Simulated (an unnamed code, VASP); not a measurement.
# One calculation of Pd, two programs

```
CELL_PARAMETERS angstrom
-1.59564 1.59564 1.59564
1.59564 -1.59564 1.59564
1.59564 1.59564 -1.59564
ATOMIC_POSITIONS crystal
Pd 0.00000 0.00000 0.00000
```

Alike in both runs: task single point; functional r2SCAN; k mesh 16 × 16 × 16; occupations fermi-dirac, width 0.05 eV; collinear spin.

|  | VASP | unnamed code |
| --- | --- | --- |
| version | VASP 6.6.1 | unnamed code |
| potentials or method | VASP PAW PBE potentials, release 64 (Pd) | plane waves (500 eV) with PAW, scalar-relativistic |
| plane-wave cutoff (eV) | 520 | 500 |
| valence electrons in the cell | 10 | 18 |

```csv
,VASP,unnamed code,unnamed code less VASP
pressure (GPa),-10.8,-11.2,-0.35
net moment per atom (μB),0.00,0.00,0.000
```

VASP's potentials were made for PBE, not for r2SCAN. VASP's potentials hold 10 valence electrons a cell and the unnamed code's 18, so a difference there can come from the potentials and not from the codes. The unnamed code's warnings: seeded moment not kept, stability check not made.

Time and hardware:

- unnamed code: 31 s of wall time on 1 thread of an Intel Xeon Platinum 8259CL (Skylake/Cascade Lake), started by `dft run input.yaml --threads 1 --pin off --max-ram 3584MiB --backend cpu --events-out ev --progress --plain --runs-dir out`.

Each time is that of a single run on a shared host, so it is rough. A time includes anything else that the run computed. The unnamed code was a development build. These times show the scale of the cost.
